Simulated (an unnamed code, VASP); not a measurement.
Two plane-wave programs on Al4Pt

```
Al Pt
1.0
     2.93444    0.00000    0.00000
    -1.46722    2.54130    0.00000
     0.00000    0.00000    9.43564
Al Pt
4 1
Direct
  0.33333 0.66667 0.86586
  0.33333 0.66667 0.37680
  0.66667 0.33333 0.13414
  0.66667 0.33333 0.62320
  0.00000 0.00000 0.00000
```

Change from the starting cell: species swapped into the Co4H type (P-3m1, No. 164).

Alike in both runs: task relaxation of cell and atoms; functional PBE; k mesh 6 × 6 × 2; occupations gaussian, width 0.1 eV; no spin polarisation.

|  | VASP | unnamed code |
| --- | --- | --- |
| version | VASP 6.6.1 | unnamed code |
| potentials or method | VASP PAW PBE potentials, release 64 (Al, Pt), cutoff 600 eV | scalar-relativistic, plane waves, PAW |
| valence electrons in the cell | 22 | 30 |

|  | VASP | unnamed code | unnamed code less VASP |
| --- | --- | --- | --- |
| gap on the k mesh at the Fermi level, each at its own relaxed structure (eV) | none | none | - |
| relaxed volume (Å³/atom) | 16.19 | 16.20 | +0.012 |
| relaxed cell length with the largest relative difference (Å) | 11.260 | 11.271 | +0.0105 |

A gap of «none» marks a metal or a gap that the smearing closes. VASP's potentials hold 22 valence electrons a cell and the unnamed code's 30, so a difference there can come from the potentials and not from the codes.

The k mesh is coarse, so the values compare programs but aren't converged. Spin-orbit coupling is off throughout. Noted on VASP's run: the volume moved by over 15 %.

Run times:

- unnamed code: 20 s of wall time on 1 thread of an Arm Neoverse V1, started by `dft run input.yaml --threads 1 --pin off --max-ram 2560MiB --backend cpu --events-out ev --progress --plain --runs-dir out`.

Each run was timed once on a host shared with other jobs, which can slow it. The unnamed code's time covers its whole relaxation, of 12 steps. The unnamed code was a development build.
